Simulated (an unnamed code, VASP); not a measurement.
**One calculation of Ta3HN3, two programs**

INCAR

```
SYSTEM = Ta3HN3
PREC = Accurate
ENCUT = 520
EDIFF = 1E-7
ISMEAR = 0
SIGMA = 0.1
LREAL = .False.
LASPH = .True.
NELM = 150
ALGO = Normal
ISIF = 2
LWAVE = .False.
LCHARG = .False.
ISPIN = 2
MAGMOM = 0 0 0 0 0 0 1
LORBIT = 11
LMAXMIX = 4
LDIPOL = .True.
IDIPOL = 3
DIPOL = 0.5 0.5 0.313
GGA = PE
NBANDS = 38
```

KPOINTS

```
Automatic mesh
0
Gamma
  9 9 1
  0 0 0
```

POSCAR

```
Ta3HN3
1.0
    3.1228193035      0.0000000000      0.0000000000
    0.0000000000      3.1228193035      0.0000000000
    0.0000000000      0.0000000000     21.5908392430
Ta N H
3 3 1
Direct
    0.0000000000      0.0000000000      0.1852637572
    0.5000000000      0.5000000000      0.2890369107
    0.0000000000      0.0000000000      0.3832407719
    0.5000000000      0.5000000000      0.1852637572
    0.0000000000      0.0000000000      0.2843927699
    0.5000000000      0.5000000000      0.3978927890
    1.0000000000      1.0000000000      0.4669035386
```

Input for the unnamed code:

```yaml
crystal:
  lattice:
    - [3.1228193035, 0.0, 0.0]
    - [0.0, 3.1228193035, 0.0]
    - [0.0, 0.0, 21.590839243]
  atoms:
    - { symbol: Ta, position: [0.0, 0.0, 0.1852637572] }
    - { symbol: "N", position: [0.5, 0.5, 0.1852637572] }
    - { symbol: Ta, position: [0.5, 0.5, 0.2890369107] }
    - { symbol: "N", position: [0.0, 0.0, 0.2843927699] }
    - { symbol: Ta, position: [0.0, 0.0, 0.3832407719] }
    - { symbol: "N", position: [0.5, 0.5, 0.397892789] }
    - { symbol: H, position: [1.0, 1.0, 0.4669035386], spin: 1.0 }
basis:
  ecutwfc: 420
kpoints:
  mp_grid: { grid: [9, 9, 1] }
hamiltonian:
  xc: pbe
  pseudopotentials: { kind: paw, paw: { folder: soft_1 } }
scf:
  occupations: { method: gaussian, width: 0.1 }
output:
  forces: true
  eigenvalues: true
  populations: true
magnetization:
  spin_polarized: true
efield:
  axis: 3
  dipole_correction: true
  ramp_width: 0.04
```

Alike in both runs: task single point; functional PBE; k mesh 9 × 9 × 1; occupations gaussian, width 0.1 eV; collinear spin.

|  | VASP | unnamed code |
| --- | --- | --- |
| version | VASP 6.6.1 | unnamed code |
| potentials or method | VASP PAW PBE potentials, release 64 (Ta_pv, N, H) | scalar-relativistic, plane waves, PAW |
| plane-wave cutoff (eV) | 520 | 420 |
| valence electrons in the cell | 49 | 55 |

The unnamed code gave:

| Quantity | Value |
| --- | --- |
| gap on the k mesh at the Fermi level (eV) | none |
| rms of the force components (eV/Å) | 1.176 |
| net moment per atom (μB) | 0.00 |

Task: What did VASP give for the same quantities?

Result: gap on the k mesh at the Fermi level (eV): none; rms of the force components (eV/Å): 1.178; net moment per atom (μB): 0.00.

A gap of «none» marks a metal or a gap that the smearing closes. VASP's potentials hold 49 valence electrons a cell and the unnamed code's 55, so a difference there can come from the potentials and not from the codes. The unnamed code's warnings: seeded moment not kept.

Neither program's run includes spin-orbit coupling.

Time and hardware:

|  | unnamed code | VASP |
| --- | --- | --- |
| wall time | 40 s | not given |
| run on | 1 thread | 1 core |
| processor | Arm Neoverse V2 | Intel Xeon 6975P-C (Granite Rapids) |
| launch command | `dft run input.yaml --threads 1 --pin off --max-ram 3072MiB --backend cpu --events-out ev --progress --plain --runs-dir out` | `mpirun -np 1 vasp_std > vasp.out` |

Each time is that of a single run on a host shared with other jobs, which can slow it. A run may also have computed things that aren't shown. The unnamed code was a development build. These times show the scale of the cost.
